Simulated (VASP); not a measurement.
# Al5GaAs6 (P1) in VASP: relaxation of cell and atoms with PBE

Aim: the relaxation of cell and atoms of Al5GaAs6 with PBE.

Everything below comes from runs of VASP 6.6.1. Logs are shortened: lines on timing, memory, paths and dates and some standing lists are left out, and cuts for length are marked.

### 1 The cell of the first run

The typed cell holds 12 atoms: a = 6.407 Å, b = 7.039 Å, c = 7.021 Å, α = 119.65°, β = 89.74°, γ = 91.33°.

### 2 Relaxation of cell and atoms, PBE

INCAR

```
ALGO     = Normal         # electronic algorithm
EDIFF    = 1E-6           # SCF threshold, eV
EDIFFG   = -0.025         # ionic threshold
ENCUT    = 600            # plane-wave cutoff, eV
GGA      = PE             # functional
IBRION   = 2              # ionic algorithm
ISIF     = 3              # what is computed and relaxed
ISMEAR   = 0              # smearing method
LASPH    = T              # aspherical terms in the spheres
LCHARG   = F              # write CHGCAR
LREAL    = F              # projectors in reciprocal space
LWAVE    = F              # write WAVECAR
NELM     = 80             # most SCF steps
NSW      = 80             # ionic steps
PREC     = Accurate       # precision mode
SIGMA    = 0.1            # smearing width, eV
```

KPOINTS

```
k-points
0
Gamma
  2 3 3
```

POSCAR

```
Al5GaAs6
1.0
   -0.0760027203     -0.0263240040      6.4063946109
    7.0386014205      0.0264504182     -0.0800573782
   -3.4963939762      6.0887800934      0.0160152254
Al Ga As
5 1 6
Direct
    0.9989232608      0.3495803045      0.3340926158
    1.0014378408      0.0025785387      0.6619096151
    0.9979800206      0.6671103833      0.0181345198
    0.5071317226      0.6645614045      0.3262262753
    0.5044034843      0.3259534945      0.6778966966
    0.5165139040      0.0232893700      0.0088858993
    0.3735239143      0.3387296685      0.3339472463
    0.3692654667      0.9892432150      0.6551586116
    0.3790264968      0.6644648368      0.0080562597
    0.8648136170      0.6653529484      0.3187313220
    0.8748513589      0.3239950130      0.6648750923
    0.8561289131     -0.0148591771     -0.0079141538
```

Potentials or basis: VASP PAW PBE potentials, release 64 (Al, Ga_d, As).

On the command line:

```bash
cat potpaw_PBE.64/Al/POTCAR potpaw_PBE.64/Ga_d/POTCAR potpaw_PBE.64/As/POTCAR > POTCAR
mpirun -np 1 vasp_std > vasp.out
```

OUTCAR:

```text
EDIFF = 1E-6
   EDIFFG = -0.025
   ENCUT = 600
   GGA = PE
   IBRION = 2
   ISIF = 3
   ISMEAR = 0
   LASPH = T
   LREAL = F
   NELM = 80
   NSW = 80
   PREC = Accurate

 ion  position               nearest neighbor table
   1  0.999  0.350  0.334-   7 2.40  10 2.45  11 2.54  12 2.65
   2  0.001  0.003  0.662-   8 2.36  11 2.41  10 2.54  12 2.55
   3  0.998  0.667  0.018-  10 2.28   9 2.44  12 2.52  11 2.57
   4  0.507  0.665  0.326-  10 2.29   9 2.38   7 2.46   8 2.49
   5  0.504  0.326  0.678-  11 2.37   8 2.43   9 2.51   7 2.60
   6  0.517  0.023  0.009-  12 2.19   7 2.46   8 2.56   9 2.65
   7  0.374  0.339  0.334-   1 2.40   4 2.46   6 2.46   5 2.60
   8  0.369  0.989  0.655-   2 2.36   5 2.43   4 2.49   6 2.56
   9  0.379  0.664  0.008-   4 2.38   3 2.44   5 2.51   6 2.65
  10  0.865  0.665  0.319-   3 2.28   4 2.29   1 2.45   2 2.54
  11  0.875  0.324  0.665-   5 2.37   2 2.41   1 2.54   3 2.57
  12  0.856  0.985  0.992-   6 2.19   3 2.52   2 2.55   1 2.65

  LATTYP: Found a triclinic cell.
 ALAT       =     7.0673459789
 B/A-ratio  =     1.7268421742
 C/A-ratio  =     1.3311165296
 COS(alpha) =     0.0001453615
 COS(beta)  =     0.3648688336
 COS(gamma) =     0.8671839827

  Lattice vectors:

 A1 = (   3.5422074443,   6.1152305116,  -0.0640421528)
 A2 = (   0.0458134681,  12.2040106050,  -0.0480269274)
 A3 = (   6.9625987002,   0.0001264142,   6.3263372327)

Analysis of symmetry for initial positions (statically):
=====================================================================
 Subroutine PRICEL returns:
 Original cell was already a primitive cell.

 Routine SETGRP: Setting up the symmetry group for a
 triclinic supercell.

 Subroutine GETGRP returns: Found  1 space group operations
 (whereof  1 operations were pure point group operations)
 out of a pool of  2 trial point group operations.

The static configuration has the point symmetry C_1 .

Analysis of symmetry for dynamics (positions and initial velocities):
=====================================================================
 Subroutine PRICEL returns:
 Original cell was already a primitive cell.

 Routine SETGRP: Setting up the symmetry group for a
 triclinic supercell.

 Subroutine GETGRP returns: Found  1 space group operations
 (whereof  1 operations were pure point group operations)
 out of a pool of  2 trial point group operations.

The dynamic configuration has the point symmetry C_1 .

 Subroutine INISYM returns: Found  1 space group operations
 (whereof  1 operations are pure point group operations),
 and found     1 'primitive' translations

----------------------------------------------------------------------------------------

                                     Primitive cell

  volume of cell :     275.1066

  direct lattice vectors                    reciprocal lattice vectors
    -0.076002720 -0.026324004  6.406394611     0.001773405  0.000607718  0.156117573
     7.038601421  0.026450418 -0.080057378     0.141790663  0.081415935  0.002016683
    -3.496393976  6.088780093  0.016015225    -0.000608289  0.163885458  0.000666192

  length of vectors
     6.406899506  7.039106390  7.021272702     0.156128828  0.163515179  0.163887941

  position of ions in fractional coordinates (direct lattice)
     0.998923261  0.349580305  0.334092616
     0.001437841  0.002578539  0.661909615
     0.997980021  0.667110383  0.018134520
     0.507131723  0.664561404  0.326226275
     0.504403484  0.325953494  0.677896697
     0.516513904  0.023289370  0.008885899
     0.373523914  0.338729669  0.333947246
     0.369265467  0.989243215  0.655158612
     0.379026497  0.664464837  0.008056260
     0.864813617  0.665352948  0.318731322
     0.874851359  0.323995013  0.664875092
     0.856128913  0.985140823  0.992085846

  ion indices of the primitive-cell ions
   primitive index   ion index
                 1           1
                 2           2
                 3           3
                 4           4
                 5           5
                 6           6
                 7           7
                 8           8
                 9           9
                10          10
                11          11
                12          12

----------------------------------------------------------------------------------------

 KPOINTS: k-points

Automatic generation of k-mesh.
 Grid dimensions read from file:
 generate k-points for:    2    3    3

 Generating k-lattice:

  Cartesian coordinates                     Fractional coordinates (reciprocal lattice)
     0.000886702  0.000303859  0.078058787     0.500000000  0.000000000 -0.000000000
     0.047263554  0.027138645  0.000672228     0.000000000  0.333333333 -0.000000000
    -0.000202763  0.054628486  0.000222064    -0.000000000  0.000000000  0.333333333

  Length of vectors
     0.078064414  0.054505060  0.054629314

  Shift w.r.t. Gamma in fractional coordinates (k-lattice)
     0.000000000  0.000000000  0.000000000

 Subroutine IBZKPT returns following result:
 ===========================================

 Found     10 irreducible k-points:

 Following reciprocal coordinates:
            Coordinates               Weight
  0.000000  0.000000  0.000000      1.000000
  0.500000  0.000000  0.000000      1.000000
  0.000000  0.333333 -0.000000      2.000000
  0.500000  0.333333 -0.000000      2.000000
  0.000000 -0.000000  0.333333      2.000000
  0.500000  0.000000  0.333333      2.000000
  0.000000  0.333333  0.333333      2.000000
  0.500000  0.333333  0.333333      2.000000
 -0.000000 -0.333333  0.333333      2.000000
  0.500000 -0.333333  0.333333      2.000000
   k-points           NKPTS =     10   k-points in BZ     NKDIM =     10   number of bands    NBANDS=     36
   number of dos      NEDOS =    301   number of ions     NIONS =     12
   total plane-waves  NPLWV = 169344
   dimension x,y,z NGX =    54 NGY =   56 NGZ =   56
   dimension x,y,z NGXF=   108 NGYF=  112 NGZF=  112
   ions per type =               5   1   6
   NGX,Y,Z   is equivalent  to a cutoff of  14.01, 13.23, 13.26 a.u.
   NGXF,Y,Z  is equivalent  to a cutoff of  28.02, 26.45, 26.52 a.u.
 SYSTEM =  unknown system
   PREC   = accura    normal or accurate (medium, high low for compatibility)
   ISTART =      0    job   : 0-new  1-cont  2-samecut
   ICHARG =      2    charge: 1-file 2-atom 10-const
   ISPIN  =      1    spin polarized calculation?
   LNONCOLLINEAR =      F non collinear calculations
   LSORBIT =      F    spin-orbit coupling
   LASPH  =      T    aspherical Exc in radial PAW
   ENCUT  =  600.0 eV  44.10 Ry    6.64 a.u.  12.80 14.06 14.02*2*pi/ulx,y,z
   NELM   =     80;   NELMIN=  2; NELMDL= -5     # of ELM steps
   EDIFF  = 0.1E-05   stopping-criterion for ELM
   LREAL  =      F    real-space projection
   EDIFFG = -.3E-01   stopping-criterion for IOM
   NSW    =     80    number of steps for IOM
   IBRION =      2    ionic relax: 0-MD 1-quasi-New 2-CG
   NFREE  =      1    steps in history (QN), initial steepest desc. (CG)
   ISIF   =      3    stress and relaxation
   ISYM   =      2    0-nonsym 1-usesym 2-fastsym
   POTIM  = 0.5000    time-step for ionic-motion
   TEBEG  =    0.0;   TEEND  =   0.0 temperature during run
   PSTRESS=    0.0 pullay stress
   NELECT =      58.0000    total number of electrons
   NUPDOWN=      -1.0000    fix difference up-down
   EMIN   =  10.00;   EMAX   =-10.00  energy-range for DOS
   EFERMI =   0.00;   METHOD = LEGACY
   ISMEAR =     0;   SIGMA  =   0.10  broadening in eV -4-tet -1-fermi 0-gaus
   EFERMI_NEDOS =   21; number of points for ismear=-14 and -15
   IALGO  =     38    algorithm
   IMIX   =      4    mixing-type and parameters
     AMIX     =   0.40;   BMIX     =  1.00
     AMIX_MAG =   1.60;   BMIX_MAG =  1.00
  volume/ion in A,a.u.               =      22.93       154.71
  Fermi-wavevector in a.u.,A,eV,Ry     =   0.974355  1.841264 12.916927  0.949367
  Thomas-Fermi vector in A             =   2.104808
   LORBIT       =      0    0 simple, 1 ext, 2 COOP (PROOUT), +10 PAW based schemes
   GGA     = PE    functional components
   LHFCALC =     F    Hartree Fock is set to
   AEXX    =    0.0000 exact exchange contribution
   IVDW    =     0    specifies the selected vdW correction
   LEPSILON=     F    determine dielectric tensor
   LRPA    =     F    only Hartree local field effects (RPA)
 conjugate gradient relaxation of ions
 non-spin polarized calculation
 Gauss-broadening in eV      SIGMA  =   0.10
  energy-cutoff  :      600.00
  volume of cell :      275.11
 maximum number of plane-waves:      9202
 NGX is ok and might be reduce to    54

--------------------------------------- Ionic step        1  -------------------------------------------

 number of electron      58.0000001 magnetization

 Free energy of the ion-electron system (eV)
  ---------------------------------------------------
  ext. energy  EPLUGINS =         0.00000000
  ---------------------------------------------------
  free energy    TOTEN  =       -53.89213879 eV

  energy without entropy =      -53.89213879  energy(sigma->0) =      -53.89213879

 E-fermi :   4.5130     XC(G=0):  -9.0750

 val. band max:        4.0342549595   @ k =   0.0000   0.0000   0.0000
 cond. band min:       5.1893680893   @ k =   0.0000   0.0000   0.0000
 fundamental gap:      1.1551131298
 Fermi energy:         4.5130431495

 k-point     1 :       0.0000    0.0000    0.0000
  band No.  band energies     occupation
      1     -10.8874      2.00000
      2     -10.7508      2.00000
      3     -10.7416      2.00000
      4     -10.6946      2.00000
      5     -10.6921      2.00000
      6      -8.2255      2.00000
[... 510 lines left out ...]
  FREE ENERGIE OF THE ION-ELECTRON SYSTEM (eV)
  ---------------------------------------------------
  free  energy   TOTEN  =       -54.8856887003 eV

  energy  without entropy=      -54.8856887003  energy(sigma->0) =      -54.88568870

[... ionic steps 4 to 13 ...]

--------------------------------------- Ionic step       14  -------------------------------------------

 number of electron      58.0000001 magnetization

------------------------ aborting loop because EDIFF is reached ----------------------------------------

  FORCE on cell =-STRESS in cart. coord.  units (eV):
  Direction    XX          YY          ZZ          XY          YZ          ZX
  --------------------------------------------------------------------------------------
  -------------------------------------------------------------------------------------
  Total       -0.0306285      0.0022724      0.0164539      0.0388332     -0.0298823     -0.0107516
  in kB       -0.1735514      0.0128761      0.0932332      0.2200418     -0.1693229     -0.0609223
  external PRESSURE =      -0.0224807 kB  Pullay stress =       0.0000000 kB
[... 77 lines left out ...]
  energy  without entropy=      -55.1204802939  energy(sigma->0) =      -55.12048029

--------------------------------------- Ionic step       16  -------------------------------------------

 number of electron      58.0000001 magnetization

 Free energy of the ion-electron system (eV)
  ---------------------------------------------------
  ext. energy  EPLUGINS =         0.00000000
  ---------------------------------------------------
  free energy    TOTEN  =       -55.12059194 eV

  energy without entropy =      -55.12059194  energy(sigma->0) =      -55.12059194

 E-fermi :   4.1253     XC(G=0):  -8.9714

 val. band max:        3.6595962440   @ k =   0.0000   0.0000   0.0000
 cond. band min:       4.9980833944   @ k =   0.0000   0.0000   0.0000
 fundamental gap:      1.3384871505
 Fermi energy:         4.1252952266

 k-point     1 :       0.0000    0.0000    0.0000
  band No.  band energies     occupation
      1     -10.8743      2.00000
      2     -10.8743      2.00000
      3     -10.8737      2.00000
      4     -10.8054      2.00000
      5     -10.8051      2.00000
      6      -8.2333      2.00000
[... 418 lines left out ...]
  FREE ENERGIE OF THE ION-ELECTRON SYSTEM (eV)
  ---------------------------------------------------
  free  energy   TOTEN  =       -55.1205919359 eV

  energy  without entropy=      -55.1205919359  energy(sigma->0) =      -55.12059194

 reached required accuracy - stopping structural energy minimisation
```

It took 31 min on 1 thread of Oxide Virtual Turin-like, shared host; peak memory 0.5 GiB.

Results:

| Property | Result |
| --- | --- |
| Free energy | -55.1206 eV |
| Relaxed volume | 23.56 Å³/atom |
| Relaxed cell | a = 6.651 Å, b = 7.007 Å, c = 7.007 Å, α = 120.02°, β = 90.00°, γ = 90.01° |
| Space group after relaxing (to 0.1 Å) | P31m (No. 157) |
| Energy gained by relaxing | 102.4 meV/atom |
| Ionic steps | 16 |
| Pressure after relaxing | 0.0 GPa |
| Largest force after relaxing | 0.012 eV/Å |
| Band gap on the k mesh | 1.34 eV |

Forces in eV/Å, atoms in the order of the input:
```
Al   0.003  0.005  0.000
Al   0.003  0.008 -0.002
Al  -0.002  0.002 -0.002
Al  -0.004 -0.003  0.001
Al  -0.002 -0.002  0.000
Ga   0.002 -0.004  0.000
As  -0.002 -0.006  0.002
As   0.000 -0.004  0.004
As  -0.002 -0.009 -0.003
As   0.000  0.012  0.002
As   0.005  0.002 -0.002
As   0.000  0.000 -0.001
```

The path:
```csv
step,energy change (eV),largest force (eV/Å),pressure (GPa),volume (Å³)
1,0.0000,3.6586,3.45,275.11
2,-0.7857,1.0065,-2.07,294.64
3,-0.9935,0.7981,-0.90,287.44
4,-1.1534,0.4528,-0.22,283.74
5,-1.1728,0.3331,0.21,281.93
6,-1.2056,0.2188,0.05,282.51
7,-1.2111,0.2161,-0.03,282.87
8,-1.2207,0.1054,-0.02,282.85
9,-1.2214,0.1119,-0.02,282.84
10,-1.2247,0.0818,0.02,282.66
11,-1.2252,0.0886,0.04,282.57
12,-1.2275,0.0483,-0.01,282.75
13,-1.2277,0.0558,-0.01,282.81
14,-1.2283,0.0270,0.00,282.75
15,-1.2283,0.0269,0.00,282.75
16,-1.2285,0.0118,0.00,282.75
```

Final structure:
```xyz
12
Lattice="0.0014 0.0010 6.6510 7.0072 -0.0012 -0.0023 -3.5051 6.0675 -0.0004" Properties=species:S:1:pos:R:3 pbc="T T T"
Al    1.1680    2.0199    6.6455
Al    4.6702    4.0368    6.6440
Al    1.1659    6.0622    6.6458
Al    3.5056    2.0277    3.3235
Al    0.0011    4.0501    3.3246
Ga    0.0020    0.0063    3.3298
As    1.1722    2.0325    2.4847
As   -2.3324    4.0469    2.4853
As    4.6686    0.0053    2.4852
As    3.5026    2.0153    5.8106
As   -0.0021    4.0406    5.8120
As    3.5023    6.0619    5.8243
```

Caveat: the k points lie up to 0.47 Å⁻¹ apart in the final cell. A k mesh can miss the band edges.
